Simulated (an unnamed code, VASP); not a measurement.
# One calculation of Ge, two programs

```
Ge
1.0
    -1.44733    1.44733    1.44733
     1.44733   -1.44733    1.44733
     1.44733    1.44733   -1.44733
Ge
1
Direct
  0.00000 0.00000 0.00000
```

Alike in both runs: task relaxation of cell and atoms; functional PBE; k mesh 20 × 20 × 20; occupations fermi-dirac, width 0.03 eV; no spin polarisation.

|  | VASP | unnamed code |
| --- | --- | --- |
| version | VASP 6.6.1 | unnamed code |
| potentials or method | VASP PAW PBE potentials, release 64 (Ge_d) | PAW with the unnamed code's default frozen-core files, scalar-relativistic |
| plane-wave cutoff (eV) | 600 | 420 |
| valence electrons in the cell | 14 | 14 |

```tsv
	VASP	unnamed code	unnamed code less VASP
relaxed volume (Å³/atom)	19.05	19.14	+0.092
relaxed cell length with the largest relative difference (Å)	2.914	2.919	+0.0047
```

Noted on VASP's run: the volume moved by over 15 %.
